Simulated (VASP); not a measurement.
# PbO2 (Fm-3m) in VASP: a series of runs

Runs on PbO2. Level: PBE. Tasks: single point.

Program: VASP 6.6.1. These are calculated values, not measurements. Logs are shortened: lines on timing, memory, paths and dates and some standing lists are left out, and cuts for length are marked.

## Step 1: The cell of the first run

Symmetry: Fm-3m, No. 225, cubic system. The conventional cell has a = 5.140 Å, b = 5.140 Å, c = 5.140 Å, α = 90.00°, β = 90.00°, γ = 90.00°. Within 2.9 Å of Pb (site symmetry m-3m) lie 8 O at 2.23 Å. Within 2.9 Å of O (site symmetry -43m) lie 4 Pb at 2.23 Å and 6 O at 2.57 Å.

## Step 2: Single point, PBE

Contents of INCAR:

```
SYSTEM = PbO2
PREC     = Accurate       ! precision mode
ENCUT    = 520            ! plane-wave cutoff, eV
EDIFF    = 1E-6           ! SCF threshold, eV
ISMEAR   = -1             ! smearing method
SIGMA    = 0.03           ! smearing width, eV
LREAL    = .False.        ! projectors in reciprocal space
LASPH    = .True.         ! aspherical terms in the spheres
NELM     = 60             ! most SCF steps
ALGO     = Normal         ! electronic algorithm
ISIF     = 2              ! what is computed and relaxed
LWAVE    = .False.        ! write WAVECAR
LCHARG   = .False.        ! write CHGCAR
GGA      = PE             ! functional
NBANDS   = 20             ! bands
```

Contents of KPOINTS:

```
Automatic mesh
0
Gamma
  9 9 9
  0 0 0
```

Contents of POSCAR:

```
PbO2
1.0
    0.0000000000      2.5700000000      2.5700000000
    2.5700000000      0.0000000000      2.5700000000
    2.5700000000      2.5700000000      0.0000000000
Pb O
1 2
Direct
    0.0000000000      0.0000000000      0.0000000000
    0.2500000000      0.2500000000      0.2500000000
    0.7500000000      0.7500000000      0.7500000000
```

Potentials or basis: VASP PAW PBE potentials, release 64 (Pb_d, O).

Started as:

```bash
$ cat potpaw_PBE.64/Pb_d/POTCAR potpaw_PBE.64/O/POTCAR > POTCAR
$ mpirun -np 1 vasp_std > vasp.out
```

OUTCAR:

```text
SYSTEM = PbO2
   PREC = Accurate
   ENCUT = 520
   EDIFF = 1E-6
   ISMEAR = -1
   LREAL = .False.
   LASPH = .True.
   NELM = 60
   ISIF = 2
   GGA = PE

 ion  position               nearest neighbor table
   1  0.000  0.000  0.000-   3 2.23   3 2.23   3 2.23   2 2.23   3 2.23   2 2.23   2 2.23   2 2.23

   2  0.250  0.250  0.250-   1 2.23   1 2.23   1 2.23   1 2.23
   3  0.750  0.750  0.750-   1 2.23   1 2.23   1 2.23   1 2.23

  LATTYP: Found a face centered cubic cell.
 ALAT       =     5.1400000000

  Lattice vectors:

 A1 = (   0.0000000000,   2.5700000000,   2.5700000000)
 A2 = (   2.5700000000,   0.0000000000,   2.5700000000)
 A3 = (   2.5700000000,   2.5700000000,   0.0000000000)

Analysis of symmetry for initial positions (statically):
=====================================================================
 Subroutine PRICEL returns:
 Original cell was already a primitive cell.

 Routine SETGRP: Setting up the symmetry group for a
 face centered cubic supercell.

 Subroutine GETGRP returns: Found 48 space group operations
 (whereof 48 operations were pure point group operations)
 out of a pool of 48 trial point group operations.

The static configuration has the point symmetry O_h .

Analysis of symmetry for dynamics (positions and initial velocities):
=====================================================================
 Subroutine PRICEL returns:
 Original cell was already a primitive cell.

 Routine SETGRP: Setting up the symmetry group for a
 face centered cubic supercell.

 Subroutine GETGRP returns: Found 48 space group operations
 (whereof 48 operations were pure point group operations)
 out of a pool of 48 trial point group operations.

The dynamic configuration has the point symmetry O_h .

 Subroutine INISYM returns: Found 48 space group operations
 (whereof 48 operations are pure point group operations),
 and found     1 'primitive' translations

----------------------------------------------------------------------------------------

                                     Primitive cell

  volume of cell :      33.9492

  direct lattice vectors                    reciprocal lattice vectors
     0.000000000  2.570000000  2.570000000    -0.194552529  0.194552529  0.194552529
     2.570000000  0.000000000  2.570000000     0.194552529 -0.194552529  0.194552529
     2.570000000  2.570000000  0.000000000     0.194552529  0.194552529 -0.194552529

  length of vectors
     3.634528855  3.634528855  3.634528855     0.336974865  0.336974865  0.336974865

  position of ions in fractional coordinates (direct lattice)
     0.000000000  0.000000000  0.000000000
     0.250000000  0.250000000  0.250000000
     0.750000000  0.750000000  0.750000000

  ion indices of the primitive-cell ions
   primitive index   ion index
                 1           1
                 2           2
                 3           3

----------------------------------------------------------------------------------------

 KPOINTS: Automatic mesh

Automatic generation of k-mesh.
 Grid dimensions read from file:
 generate k-points for:    9    9    9

 Generating k-lattice:

  Cartesian coordinates                     Fractional coordinates (reciprocal lattice)
    -0.021616948  0.021616948  0.021616948     0.111111111  0.000000000  0.000000000
     0.021616948 -0.021616948  0.021616948     0.000000000  0.111111111  0.000000000
     0.021616948  0.021616948 -0.021616948     0.000000000  0.000000000  0.111111111

  Length of vectors
     0.037441652  0.037441652  0.037441652

  Shift w.r.t. Gamma in fractional coordinates (k-lattice)
     0.000000000  0.000000000  0.000000000

 Subroutine IBZKPT returns following result:
 ===========================================

 Found     35 irreducible k-points:

 Following reciprocal coordinates:
            Coordinates               Weight
  0.000000  0.000000  0.000000      1.000000
  0.111111  0.000000  0.000000      8.000000
  0.222222  0.000000  0.000000      8.000000
  0.333333  0.000000  0.000000      8.000000
  0.444444  0.000000  0.000000      8.000000
  0.111111  0.111111  0.000000      6.000000
[... 16 lines left out ...]
 -0.333333  0.333333  0.000000     12.000000
  0.444444  0.444444  0.000000      6.000000
 [... further k-points ...]
   k-points           NKPTS =     35   k-points in BZ     NKDIM =     35   number of bands    NBANDS=     20
   number of dos      NEDOS =    301   number of ions     NIONS =      3
   total plane-waves  NPLWV =  21952
   dimension x,y,z NGX =    28 NGY =   28 NGZ =   28
   dimension x,y,z NGXF=    56 NGYF=   56 NGZF=   56
   ions per type =               1   2
   NGX,Y,Z   is equivalent  to a cutoff of  12.81, 12.81, 12.81 a.u.
   NGXF,Y,Z  is equivalent  to a cutoff of  25.61, 25.61, 25.61 a.u.
 SYSTEM =  PbO2
   PREC   = accura    normal or accurate (medium, high low for compatibility)
   ISTART =      0    job   : 0-new  1-cont  2-samecut
   ICHARG =      2    charge: 1-file 2-atom 10-const
   ISPIN  =      1    spin polarized calculation?
   LNONCOLLINEAR =      F non collinear calculations
   LSORBIT =      F    spin-orbit coupling
   LASPH  =      T    aspherical Exc in radial PAW
   ENCUT  =  520.0 eV  38.22 Ry    6.18 a.u.   6.76  6.76  6.76*2*pi/ulx,y,z
   NELM   =     60;   NELMIN=  2; NELMDL= -5     # of ELM steps
   EDIFF  = 0.1E-05   stopping-criterion for ELM
   LREAL  =      F    real-space projection
   EDIFFG = 0.1E-04   stopping-criterion for IOM
   NSW    =      0    number of steps for IOM
   IBRION =     -1    ionic relax: 0-MD 1-quasi-New 2-CG
   NFREE  =      0    steps in history (QN), initial steepest desc. (CG)
   ISIF   =      2    stress and relaxation
   ISYM   =      2    0-nonsym 1-usesym 2-fastsym
   POTIM  = 0.5000    time-step for ionic-motion
   TEBEG  =    0.0;   TEEND  =   0.0 temperature during run
   PSTRESS=    0.0 pullay stress
   NELECT =      26.0000    total number of electrons
   NUPDOWN=      -1.0000    fix difference up-down
   EMIN   =  10.00;   EMAX   =-10.00  energy-range for DOS
   EFERMI =   0.00;   METHOD = LEGACY
   ISMEAR =    -1;   SIGMA  =   0.03  broadening in eV -4-tet -1-fermi 0-gaus
   EFERMI_NEDOS =   21; number of points for ismear=-14 and -15
   IALGO  =     38    algorithm
   IMIX   =      4    mixing-type and parameters
     AMIX     =   0.40;   BMIX     =  1.00
     AMIX_MAG =   1.60;   BMIX_MAG =  1.00
  volume/ion in A,a.u.               =      11.32        76.37
  Fermi-wavevector in a.u.,A,eV,Ry     =   1.497808  2.830447 30.523704  2.243429
  Thomas-Fermi vector in A             =   2.609648
   LORBIT       =      0    0 simple, 1 ext, 2 COOP (PROOUT), +10 PAW based schemes
   GGA     = PE    functional components
[... 5 lines left out ...]
 non-spin polarized calculation
  energy-cutoff  :      520.00
  volume of cell :       33.95
 maximum number of plane-waves:       941
   NGX = 13   NGY = 13   NGZ = 13

 number of electron      25.9999990 magnetization

 Free energy of the ion-electron system (eV)
  ---------------------------------------------------
  ext. energy  EPLUGINS =         0.00000000
  ---------------------------------------------------
  free energy    TOTEN  =       -15.14867453 eV

  energy without entropy =      -15.14826301  energy(sigma->0) =      -15.14846877

 E-fermi :   7.7715     XC(G=0): -11.9778

 val. band max:        7.6707145414   @ k =  -0.3333   0.4444   0.2222
 cond. band min:       7.9642864032   @ k =   0.1111   0.0000   0.0000
 fundamental gap:      0.2935718618
 Fermi energy:         7.7715373483

 k-point     1 :       0.0000    0.0000    0.0000
  band No.  band energies     occupation
      1     -12.1345      2.00000
      2      -8.2895      2.00000
      3      -8.2646      2.00000
      4      -8.2646      2.00000
      5      -8.2646      2.00000
      6      -7.8213      2.00000
[... 12 lines left out ...]
     19      24.1327      0.00000
     20      24.1327      0.00000

 k-point     2 :       0.1111    0.0000    0.0000
  band No.  band energies     occupation
      1     -12.0064      2.00000
      2      -9.0727      2.00000
      3      -8.2391      2.00000
      4      -8.2391      2.00000
      5      -7.8237      2.00000
      6      -7.8237      2.00000
[... 12 lines left out ...]
     19      24.0572      0.00000
     20      24.0572      0.00000

 k-point     3 :       0.2222    0.0000    0.0000
  band No.  band energies     occupation
      1     -11.6733      2.00000
      2      -9.6907      2.00000
      3      -8.1838      2.00000
      4      -8.1838      2.00000
      5      -7.8192      2.00000
      6      -7.8192      2.00000
[... 12 lines left out ...]
     19      23.9304      0.00000
     20      23.9304      0.00000

 k-point     4 :       0.3333    0.0000    0.0000
  band No.  band energies     occupation
      1     -11.3280      2.00000
      2      -9.9807      2.00000
      3      -8.1436      2.00000
      4      -8.1436      2.00000
      5      -7.7879      2.00000
      6      -7.7879      2.00000
[... 12 lines left out ...]
     19      23.8390      0.00000
     20      24.1198      0.00000

 k-point     5 :       0.4444    0.0000    0.0000
  band No.  band energies     occupation
      1     -11.2063      2.00000
      2      -9.9179      2.00000
      3      -8.1322      2.00000
      4      -8.1322      2.00000
      5      -7.7502      2.00000
      6      -7.7502      2.00000
[... 12 lines left out ...]
     19      23.7452      0.00000
     20      23.7452      0.00000
[... 353 lines left out ...]
      6      -7.7294      2.00000
[... 12 lines left out ...]
     19      24.2385      0.00000
     20      26.5161      0.00000

 k-point    22 :      -0.4444    0.3333    0.0000
  band No.  band energies     occupation
      1     -10.8145      2.00000
      2     -10.4424      2.00000
      3      -8.0021      2.00000
      4      -7.8903      2.00000
      5      -7.7535      2.00000
      6      -7.3541      2.00000
[... 12 lines left out ...]
     19      24.7317      0.00000
     20      25.3279      0.00000

 k-point    23 :      -0.3333    0.3333    0.0000
  band No.  band energies     occupation
      1     -10.8006      2.00000
      2     -10.4936      2.00000
      3      -7.9550      2.00000
      4      -7.9203      2.00000
      5      -7.8074      2.00000
      6      -6.8612      2.00000
[... 12 lines left out ...]
     19      24.1411      0.00000
     20      25.9602      0.00000

 k-point    24 :       0.4444    0.4444    0.0000
  band No.  band energies     occupation
      1     -10.8689      2.00000
      2     -10.3135      2.00000
      3      -8.0572      2.00000
      4      -7.8361      2.00000
      5      -7.8361      2.00000
      6      -7.7173      2.00000
[... 12 lines left out ...]
     19      24.0581      0.00000
     20      26.1133      0.00000

 [... further k-points ...]
[... 5 lines left out ...]
  --------------------------------------------------------------------------------------
  -------------------------------------------------------------------------------------
  Total        6.3168686      6.3168686      6.3168686      0.0000000      0.0000000      0.0000000
  in kB      298.1144702    298.1144702    298.1144702      0.0000000      0.0000000      0.0000000
  external PRESSURE =     298.1144702 kB  Pullay stress =       0.0000000 kB

 VOLUME and BASIS-vectors are now :
 -----------------------------------------------------------------------------
  energy-cutoff  :      520.00
  volume of cell :       33.95
      direct lattice vectors                 reciprocal lattice vectors
     0.000000000  2.570000000  2.570000000    -0.194552529  0.194552529  0.194552529
     2.570000000  0.000000000  2.570000000     0.194552529 -0.194552529  0.194552529
     2.570000000  2.570000000  0.000000000     0.194552529  0.194552529 -0.194552529

 POSITION                                       TOTAL-FORCE (eV/Angst)
 -----------------------------------------------------------------------------------
      0.00000      0.00000      0.00000         0.000000     -0.000000     -0.000000
      1.28500      1.28500      1.28500         0.000000      0.000000      0.000000
      3.85500      3.85500      3.85500        -0.000000     -0.000000     -0.000000
 -----------------------------------------------------------------------------------
    total drift:                                0.000000     -0.000000      0.000000

  FREE ENERGIE OF THE ION-ELECTRON SYSTEM (eV)
  ---------------------------------------------------
  free  energy   TOTEN  =       -15.1486745252 eV

  energy  without entropy=      -15.1482630062  energy(sigma->0) =      -15.14846877
```

It took 17 s on 1 thread of Intel Xeon Platinum 8488C (Sapphire Rapids), shared host; peak memory 0.16 GiB.

Results:

- Free energy: -15.1487 eV
- Pressure: 29.8 GPa
- Band gap on the k mesh: zero (band 13 reaches 7.67 eV, above the bottom of band 14 at 6.22 eV)

Caveat: spin-orbit coupling is left out, which moves the levels of the heavy elements.

## Step 3: Single point, PBE

Contents of INCAR:

```
PREC     = Accurate       # precision mode
ENCUT    = 520            # plane-wave cutoff, eV
EDIFF    = 1E-6           # SCF threshold, eV
ISMEAR   = -1             # smearing method
SIGMA    = 0.03           # smearing width, eV
LREAL    = False          # projectors in reciprocal space
LASPH    = True           # aspherical terms in the spheres
NELM     = 60             # most SCF steps
ALGO     = Normal         # electronic algorithm
ISIF     = 2              # what is computed and relaxed
LWAVE    = False          # write WAVECAR
LCHARG   = False          # write CHGCAR
GGA      = PE             # functional
NBANDS   = 20             # bands
```

Contents of KPOINTS:

```
regular mesh
0
Gamma
  9 9 9
```

POSCAR is that of step 2.

Potentials or basis: VASP PAW PBE potentials, release 64 (Pb_d, O).

Started as:

```bash
$ cat potpaw_PBE.64/Pb_d/POTCAR potpaw_PBE.64/O/POTCAR > POTCAR
$ mpirun -np 1 vasp_std > vasp.out
```

It took 19 s on 1 thread of Intel Xeon Platinum 8488C (Sapphire Rapids), shared host; peak memory 0.16 GiB.

Results (log left out):

- Free energy: -15.1487 eV
- Pressure: 29.8 GPa
- Band gap on the k mesh: zero (band 13 reaches 7.67 eV, above the bottom of band 14 at 6.22 eV)

Levels at points of the mesh, in eV from the Fermi level:
| k point | band 10 | band 11 | band 12 | band 13 | band 14 | band 15 | band 16 | band 17 |
| --- | --- | --- | --- | --- | --- | --- | --- | --- |
| (0.00, 0.00, 0.00) | -2.26 | -1.59 | -1.59 | -1.59 | -1.55 | 7.35 | 7.35 | 7.35 |

Caveat: spin-orbit coupling is left out, which moves the levels of the heavy elements.
